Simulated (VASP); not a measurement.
Set up this calculation in VASP 6.6.1, as the native input.

- Task: single point
- Functional: PBEsol
- Potentials or basis: VASP PAW PBE potentials, release 64 (Pb_d)
- Cutoff: 500 eV
- k mesh: 22 × 22 × 22
- Occupations: gaussian, width 0.1 eV
- Spin: no spin polarisation
- Dipole correction: no
- Further INCAR settings: ALGO = Normal; EDIFF = 1e-06; NBANDS = 13

The structure of Pb lies in POSCAR:

```
Pb
1.0
    0.0000000000      2.4215098459      2.4215098459
    2.4215098459      0.0000000000      2.4215098459
    2.4215098459      2.4215098459      0.0000000000
Pb
1
Direct
    0.0000000000      0.0000000000      0.0000000000
```

These files were run (other wordings do the same):

INCAR

```
ALGO = Normal ; EDIFF = 1E-6
ENCUT = 500 ; GGA = PS
GGA_COMPAT = False ; ISIF = 2
ISMEAR = 0 ; LASPH = True
LCHARG = True ; LELF = True
LREAL = False ; LVHAR = True
LWAVE = False ; NBANDS = 13
NELM = 120 ; PREC = Accurate
SIGMA = 0.1
```

KPOINTS

```
k-points
0
Gamma
  22 22 22
```

Potentials or basis: VASP PAW PBE potentials, release 64 (Pb_d).

Run with:

```bash
$ cat potpaw_PBE.64/Pb_d/POTCAR > POTCAR
$ mpirun -np 1 vasp_std > vasp.out
```

It gave:

The pressure is 2.9 GPa and the band gap on the k mesh is zero (bands 7 and 8 overlap by 9.76 eV).

Caveat: the PAW data sets were made with another functional, which shifts forces and pressure a little; spin-orbit coupling is left out, which moves the levels of the heavy elements.

Wall time 2.6 min on 1 thread of Intel Xeon 8259CL, on a shared host, peak memory 0.24 GiB.
